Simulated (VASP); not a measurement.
# SmO2 (P-3m1) in VASP: relaxation of cell and atoms with PBE

Aim: the relaxation of cell and atoms of SmO2 with PBE.

All numbers are computed with VASP 6.6.1; they aren't measurements. Logs are shortened: lines on timing, memory, paths and dates and some standing lists are left out, and cuts for length are marked.

## Step 1: The cell of the first run

Symmetry: P-3m1, No. 164, trigonal system. Conventional cell: a = 3.686 Å, b = 3.686 Å, c = 4.235 Å, α = 90.00°, β = 90.00°, γ = 120.00°. Sm (site symmetry -3m) has 6 O at 2.34 Å within 3.1 Å. O (site symmetry 3m) has 3 Sm at 2.34 Å and 6 O at 2.88 to 3.13 Å within 3.2 Å.

The cell was generated, and may not be a known phase.

## Step 2: Relaxation of cell and atoms, PBE

INCAR

```
SYSTEM = SmO2
PREC = Accurate
ENCUT = 600
EDIFF = 1E-7
ISMEAR = 0
SIGMA = 0.1
LREAL = .FALSE.
LASPH = .TRUE.
NELM = 200
ALGO = Normal
ISIF = 3
LWAVE = .FALSE.
LCHARG = .FALSE.
GGA = PE
IBRION = 2
NSW = 100
EDIFFG = -0.01
GGA_COMPAT = .FALSE.
NELMIN = 4
LMAXMIX = 6
```

KPOINTS

```
Automatic mesh
0
G
  12 12 12
  0 0 0
```

POSCAR

```
SmO2
1.0
    3.6857764380      0.0000000000      0.0000000000
   -1.8428882190      3.1919760279      0.0000000000
    0.0000000000      0.0000000000      4.2350872911
Sm O
1 2
Direct
    0.0000000000      0.0000000000      0.0000000000
    0.6666666667      0.3333333333      0.2295723596
    0.3333333333      0.6666666667      0.7704276404
```

Potentials or basis: VASP PAW PBE potentials, release 64 (Sm_3, O), 4f in core.

Launch:

```bash
> cat potpaw_PBE.64/Sm_3/POTCAR potpaw_PBE.64/O/POTCAR > POTCAR
> mpirun -np 1 vasp_std > vasp.out
```

OUTCAR:

```text
SYSTEM = SmO2
   PREC = Accurate
   ENCUT = 600
   EDIFF = 1E-7
   ISMEAR = 0
   LREAL = .FALSE.
   LASPH = .TRUE.
   NELM = 200
   ISIF = 3
   GGA = PE
   IBRION = 2
   NSW = 100
   EDIFFG = -0.01
   NELMIN = 4

 ion  position               nearest neighbor table
   1  0.000  0.000  0.000-   2 2.34   3 2.34   3 2.34   2 2.34   2 2.34   3 2.34
   2  0.667  0.333  0.230-   1 2.34   1 2.34   1 2.34
   3  0.333  0.667  0.770-   1 2.34   1 2.34   1 2.34

  LATTYP: Found a hexagonal cell.
 ALAT       =     3.6857764380
 C/A-ratio  =     1.1490353152

  Lattice vectors:

 A1 = (   3.6857764380,   0.0000000000,   0.0000000000)
 A2 = (  -1.8428882190,   3.1919760279,   0.0000000000)
 A3 = (   0.0000000000,   0.0000000000,   4.2350872911)

Analysis of symmetry for initial positions (statically):
=====================================================================
 Subroutine PRICEL returns:
 Original cell was already a primitive cell.

 Routine SETGRP: Setting up the symmetry group for a
 hexagonal supercell.

 Subroutine GETGRP returns: Found 12 space group operations
 (whereof 12 operations were pure point group operations)
 out of a pool of 24 trial point group operations.

The static configuration has the point symmetry D_3d.

Analysis of symmetry for dynamics (positions and initial velocities):
=====================================================================
 Subroutine PRICEL returns:
 Original cell was already a primitive cell.

 Routine SETGRP: Setting up the symmetry group for a
 hexagonal supercell.

 Subroutine GETGRP returns: Found 12 space group operations
 (whereof 12 operations were pure point group operations)
 out of a pool of 24 trial point group operations.

The dynamic configuration has the point symmetry D_3d.

 Subroutine INISYM returns: Found 12 space group operations
 (whereof 12 operations are pure point group operations),
 and found     1 'primitive' translations

----------------------------------------------------------------------------------------

                                     Primitive cell

  volume of cell :      49.8254

  direct lattice vectors                    reciprocal lattice vectors
     3.685776438  0.000000000  0.000000000     0.271313254  0.156642780  0.000000000
    -1.842888219  3.191976028  0.000000000     0.000000000  0.313285561  0.000000000
     0.000000000  0.000000000  4.235087291     0.000000000  0.000000000  0.236122642

  length of vectors
     3.685776438  3.685776438  4.235087291     0.313285561  0.313285561  0.236122642

  position of ions in fractional coordinates (direct lattice)
     0.000000000  0.000000000  0.000000000
     0.666666667  0.333333333  0.229572360
     0.333333333  0.666666667  0.770427640

  ion indices of the primitive-cell ions
   primitive index   ion index
                 1           1
                 2           2
                 3           3

----------------------------------------------------------------------------------------

 KPOINTS: Automatic mesh

Automatic generation of k-mesh.
 Grid dimensions read from file:
 generate k-points for:   12   12   12

 Generating k-lattice:

  Cartesian coordinates                     Fractional coordinates (reciprocal lattice)
     0.022609438  0.013053565  0.000000000     0.083333333  0.000000000  0.000000000
     0.000000000  0.026107130  0.000000000     0.000000000  0.083333333  0.000000000
     0.000000000  0.000000000  0.019676887     0.000000000  0.000000000  0.083333333

  Length of vectors
     0.026107130  0.026107130  0.019676887

  Shift w.r.t. Gamma in fractional coordinates (k-lattice)
     0.000000000  0.000000000  0.000000000

 Subroutine IBZKPT returns following result:
 ===========================================

 Found    193 irreducible k-points:

 Following reciprocal coordinates:
            Coordinates               Weight
  0.000000  0.000000  0.000000      1.000000
  0.083333  0.000000  0.000000      6.000000
  0.166667 -0.000000  0.000000      6.000000
  0.250000  0.000000  0.000000      6.000000
  0.333333 -0.000000  0.000000      6.000000
  0.416667 -0.000000  0.000000      6.000000
[... 16 lines left out ...]
  0.166667 -0.000000  0.083333      6.000000
  0.000000  0.166667  0.083333      6.000000
 [... further k-points ...]
   k-points           NKPTS =    193   k-points in BZ     NKDIM =    193   number of bands    NBANDS=     15
   number of dos      NEDOS =    301   number of ions     NIONS =      3
   total plane-waves  NPLWV =  32400
   dimension x,y,z NGX =    30 NGY =   30 NGZ =   36
   dimension x,y,z NGXF=    60 NGYF=   60 NGZF=   72
   ions per type =               1   2
   NGX,Y,Z   is equivalent  to a cutoff of  13.53, 13.53, 14.13 a.u.
   NGXF,Y,Z  is equivalent  to a cutoff of  27.06, 27.06, 28.26 a.u.
 SYSTEM =  SmO2
   PREC   = accura    normal or accurate (medium, high low for compatibility)
   ISTART =      0    job   : 0-new  1-cont  2-samecut
   ICHARG =      2    charge: 1-file 2-atom 10-const
   ISPIN  =      1    spin polarized calculation?
   LNONCOLLINEAR =      F non collinear calculations
   LSORBIT =      F    spin-orbit coupling
   LASPH  =      T    aspherical Exc in radial PAW
   ENCUT  =  600.0 eV  44.10 Ry    6.64 a.u.   7.36  7.36  8.46*2*pi/ulx,y,z
   NELM   =    200;   NELMIN=  4; NELMDL= -5     # of ELM steps
   EDIFF  = 0.1E-06   stopping-criterion for ELM
   LREAL  =      F    real-space projection
   EDIFFG = -.1E-01   stopping-criterion for IOM
   NSW    =    100    number of steps for IOM
   IBRION =      2    ionic relax: 0-MD 1-quasi-New 2-CG
   NFREE  =      1    steps in history (QN), initial steepest desc. (CG)
   ISIF   =      3    stress and relaxation
   ISYM   =      2    0-nonsym 1-usesym 2-fastsym
   POTIM  = 0.5000    time-step for ionic-motion
   TEBEG  =    0.0;   TEEND  =   0.0 temperature during run
   PSTRESS=    0.0 pullay stress
   NELECT =      23.0000    total number of electrons
   NUPDOWN=      -1.0000    fix difference up-down
   EMIN   =  10.00;   EMAX   =-10.00  energy-range for DOS
   EFERMI =   0.00;   METHOD = LEGACY
   ISMEAR =     0;   SIGMA  =   0.10  broadening in eV -4-tet -1-fermi 0-gaus
   EFERMI_NEDOS =   21; number of points for ismear=-14 and -15
   IALGO  =     38    algorithm
   IMIX   =      4    mixing-type and parameters
     AMIX     =   0.40;   BMIX     =  1.00
     AMIX_MAG =   1.60;   BMIX_MAG =  1.00
  volume/ion in A,a.u.               =      16.61       112.08
  Fermi-wavevector in a.u.,A,eV,Ry     =   1.265223  2.390925 21.780064  1.600790
  Thomas-Fermi vector in A             =   2.398487
   LORBIT       =      0    0 simple, 1 ext, 2 COOP (PROOUT), +10 PAW based schemes
   GGA     = PE    functional components
   LHFCALC =     F    Hartree Fock is set to
   AEXX    =    0.0000 exact exchange contribution
   IVDW    =     0    specifies the selected vdW correction
   LEPSILON=     F    determine dielectric tensor
   LRPA    =     F    only Hartree local field effects (RPA)
 conjugate gradient relaxation of ions
 non-spin polarized calculation
 Gauss-broadening in eV      SIGMA  =   0.10
  energy-cutoff  :      600.00
  volume of cell :       49.83
 maximum number of plane-waves:      1696
 NGX is ok and might be reduce to    30
   NGX = 15   NGY = 15   NGZ = 17

--------------------------------------- Ionic step        1  -------------------------------------------

 number of electron      22.9999992 magnetization

 Free energy of the ion-electron system (eV)
  ---------------------------------------------------
  ext. energy  EPLUGINS =         0.00000000
  ---------------------------------------------------
  free energy    TOTEN  =       -21.43208606 eV

  energy without entropy =      -21.40382136  energy(sigma->0) =      -21.41795371

------------------------ aborting loop because EDIFF is reached ----------------------------------------

  FORCE on cell =-STRESS in cart. coord.  units (eV):
  Direction    XX          YY          ZZ          XY          YZ          ZX
  --------------------------------------------------------------------------------------
  -------------------------------------------------------------------------------------
  Total        0.3084694      0.3084694      0.0583835      0.0000000      0.0000000      0.0000000
  in kB        9.9190881      9.9190881      1.8773709      0.0000000      0.0000000      0.0000000
  external PRESSURE =       7.2385157 kB  Pullay stress =       0.0000000 kB
[... 281 lines left out ...]
  energy  without entropy=      -21.4054490730  energy(sigma->0) =      -21.41932888

--------------------------------------- Ionic step        9  -------------------------------------------

 number of electron      23.0000000 magnetization

 Free energy of the ion-electron system (eV)
  ---------------------------------------------------
  ext. energy  EPLUGINS =         0.00000000
  ---------------------------------------------------
  free energy    TOTEN  =       -21.43319846 eV

  energy without entropy =      -21.40572401  energy(sigma->0) =      -21.41946124

 E-fermi :   0.1767     XC(G=0):  -9.8128

 val. band max:        0.1709306323   @ k =   0.5000   0.0000   0.2500
 cond. band min:       0.1769623690   @ k =   0.3333   0.2500   0.0000
 fundamental gap:      0.0060317367
 Fermi energy:         0.1767415102

 k-point     1 :       0.0000    0.0000    0.0000
  band No.  band energies     occupation
      1     -37.9923      2.00000
      2     -18.1352      2.00000
      3     -17.1357      2.00000
      4     -17.1357      2.00000
      5     -15.8171      2.00000
      6     -14.1084      2.00000
      7      -2.4092      2.00000
      8      -2.4092      2.00000
      9      -2.3565      2.00000
     10       0.2046      0.69343
     11       0.2046      0.69343
     12       0.4260      0.00042
     13       5.1101      0.00000
     14       6.7524      0.00000
     15       6.7524      0.00000
[... 397 lines left out ...]
 k-point    24 :       0.0000    0.1667    0.0833
  band No.  band energies     occupation
      1     -37.9743      2.00000
      2     -18.0699      2.00000
      3     -17.8290      2.00000
      4     -17.1867      2.00000
      5     -15.0372      2.00000
      6     -14.3663      2.00000
      7      -2.0807      2.00000
      8      -2.0423      2.00000
      9      -1.9764      2.00000
     10      -0.4566      2.00000
     11      -0.0536      1.99888
     12       0.2929      0.10040
     13       5.4723      0.00000
     14       6.4069      0.00000
     15       7.0968      0.00000

 [... further k-points ...]

------------------------ aborting loop because EDIFF is reached ----------------------------------------

  FORCE on cell =-STRESS in cart. coord.  units (eV):
  Direction    XX          YY          ZZ          XY          YZ          ZX
  --------------------------------------------------------------------------------------
  -------------------------------------------------------------------------------------
  Total       -0.0013332     -0.0013332      0.0232462      0.0000000     -0.0000000      0.0000000
  in kB       -0.0431909     -0.0431909      0.7530948      0.0000000     -0.0000000      0.0000000
  external PRESSURE =       0.2222377 kB  Pullay stress =       0.0000000 kB
[... 18 lines left out ...]
  FREE ENERGIE OF THE ION-ELECTRON SYSTEM (eV)
  ---------------------------------------------------
  free  energy   TOTEN  =       -21.4331984614 eV

  energy  without entropy=      -21.4057240111  energy(sigma->0) =      -21.41946124

 reached required accuracy - stopping structural energy minimisation
```

It took 7.5 min on 1 thread of AMD EPYC 9R45 (Zen 5), shared host; peak memory 0.29 GiB.

What came out:

| Quantity | Value |
| --- | --- |
| Free energy | -21.4332 eV |
| Relaxed volume | 16.49 Å³/atom |
| Relaxed cell | a = 3.695 Å, b = 3.695 Å, c = 4.183 Å, α = 90.00°, β = 90.00°, γ = 120.00° |
| Space group after relaxing (to 0.1 Å) | P-3m1 (No. 164) |
| Energy gained by relaxing | 0.4 meV/atom |
| Ionic steps | 9 |
| Pressure after relaxing | 0.0 GPa |
| Band gap on the k mesh | zero (an odd number of electrons rules out a gap without spin polarisation) |

Forces in eV/Å, atoms in the order of the input:
```
Sm   0.000  0.000  0.000
O    0.000  0.000 -0.002
O    0.000  0.000  0.002
```

The path:
```csv
step,energy change (eV),largest force (eV/Å),pressure (GPa),volume (Å³)
1,0.0000,0.0608,0.72,49.83
2,0.0000,0.0465,-0.81,50.37
3,-0.0009,0.0069,-0.05,50.10
4,-0.0009,0.0086,-0.05,50.07
5,-0.0010,0.0139,-0.04,49.98
6,-0.0010,0.0245,-0.01,49.80
7,-0.0011,0.0218,-0.01,49.77
8,-0.0011,0.0139,0.00,49.66
9,-0.0011,0.0023,0.02,49.46
```

Final structure:
```
Sm O
1.0
     3.69486    0.00000    0.00000
    -1.84743    3.19984    0.00000
     0.00000    0.00000    4.18298
Sm O
1 2
Direct
  0.00000 0.00000 0.00000
  0.66667 0.33333 0.23299
  0.33333 0.66667 0.76701
```

Caveat: spin-orbit coupling is left out, which moves the levels of the heavy elements; the 4f electrons are frozen in the core, so they carry no moment and show no levels; an odd number of electrons without spin polarisation forces a metal; a magnetic or distorted state may lie lower; the run has no spin polarisation. With open d or f shells a metallic result of PBE can be an artefact of self-interaction; +U or a hybrid may open a gap.
